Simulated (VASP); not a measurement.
**Ag: single point with PBE+D3(BJ)**

Ag:

```xyz
1
Lattice="0.0000 2.0370 2.0370 2.0370 0.0000 2.0370 2.0370 2.0370 0.0000" Properties=species:S:1:pos:R:3 pbc="T T T"
Ag    0.0000    0.0000    0.0000
```

```yaml
Program: VASP 6.6.1
Task: single point
Functional: PBE
Dispersion: D3(BJ)
Potentials_or_basis: VASP PAW PBE potentials, release 64 (Ag)
Cutoff: 500 eV
k_mesh: 18 × 18 × 18
Occupations: gaussian, width 0.1 eV
Spin: no spin polarisation
```

* Pressure: -0.2 GPa
* Band gap on the k mesh: zero (an odd number of electrons rules out a gap without spin polarisation)
* Dispersion energy per atom: -0.594 eV

Levels at points of the mesh, in eV from the Fermi level:
```tsv
k point	band 3	band 4	band 5	band 6	band 7	band 8	band 9	band 10
(0.00, 0.00, 0.00)	-4.81	-4.81	-3.76	-3.76	16.07	19.70	19.70	19.70
(0.50, 0.00, 0.00)	-4.83	-2.95	-2.95	-0.39	3.68	15.31	17.99	17.99
(0.50, 0.50, 0.00)	-2.98	-2.74	-2.74	1.63	6.84	10.74	10.74	17.32
```

Run time: 19 s on 1 thread of Intel Xeon 8481C (shared host), peak memory 0.18 GiB.
